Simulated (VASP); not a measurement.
Input of a VASP 6.6.1 run:

The input INCAR:

```
PREC     = Accurate       # precision mode
ENCUT    = 600            # plane-wave cutoff, eV
EDIFF    = 1E-6           # SCF threshold, eV
ISMEAR   = 1              # smearing method
SIGMA    = 0.05           # smearing width, eV
LREAL    = False          # projectors in reciprocal space
LASPH    = True           # aspherical terms in the spheres
NELM     = 120            # most SCF steps
ALGO     = Normal         # electronic algorithm
ISIF     = 2              # what is computed and relaxed
LWAVE    = False          # write WAVECAR
LCHARG   = False          # write CHGCAR
NBANDS   = 16             # bands
GGA_COMPAT= False
```

KPOINTS

```
regular mesh
0
Gamma
  6 6 6
```

POSCAR

```
O
1.0
    3.9740970000      0.0000000000      0.0000000000
    0.0000000000      3.9740970000      0.0000000000
    0.0000000000      0.0000000000      3.9740970000
O
3
Direct
    0.0000000000      0.5000000000      0.5000000000
    0.5000000000      0.0000000000      0.5000000000
    0.5000000000      0.5000000000      0.0000000000
```

Potentials or basis: VASP PAW LDA potentials, release 64 (O).

Command:

```bash
$ cat potpaw_LDA.64/O/POTCAR > POTCAR
$ mpirun -np 1 vasp_std > vasp.out
```

Problem. Predict the band gap on the k mesh.

Solution. Zero (bands 9 and 10 overlap by 0.75 eV).

Problem. Estimate the pressure.

Solution. -17.2 GPa.

Caveat: the cell stands under tension.

Cost: the LDA single point behind this (3 atoms in its input) took 24 s on one MPI rank of Intel Xeon 8259CL. The host was shared with other jobs.
